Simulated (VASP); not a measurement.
Crystal: Li2Se.

```
Li Se
1.0
     4.24618    0.00000    0.00000
     2.12309    3.67730    0.00000
     2.12309    1.22577    3.46699
Li Se
2 1
Direct
  0.25000 0.25000 0.25000
  0.75000 0.75000 0.75000
  0.00000 0.00000 0.00000
```

Program: VASP 6.6.1. Alike in all runs: task single point; potentials or basis VASP PAW PBE potentials, release 64 (Li_sv, Se); no spin polarisation; cell as given; k mesh 3 × 3 × 3; smearing gaussian 0.01 eV.

Q: Order these runs on this cell by their band gap on the k mesh, lowest first.
A. level HSE06; cutoff (eV) 650; grid for exact exchange (PRECFOCK) Normal; share of exact exchange 0.25; screening parameter 0.2079 1/Å
B. level PBE; cutoff (eV) 750
C. level PBE0; cutoff (eV) 650; grid for exact exchange (PRECFOCK) Normal; share of exact exchange 0.25

A: B (3.37 eV), A (4.37 eV), C (5.11 eV).

Caveats: all runs use coarse meshes; an odd mesh through Γ misses points on the zone boundary, where band edges can lie.

Wall time of the runs with 3 atoms in the input: PBE single point, 9.5 s; PBE0 single point, 68 s; HSE06 single point, 83 s. They ran on one MPI rank of AMD EPYC 7R13 (Zen 3). This isn't a like-for-like benchmark. The hosts were shared with other jobs, which can slow a run.
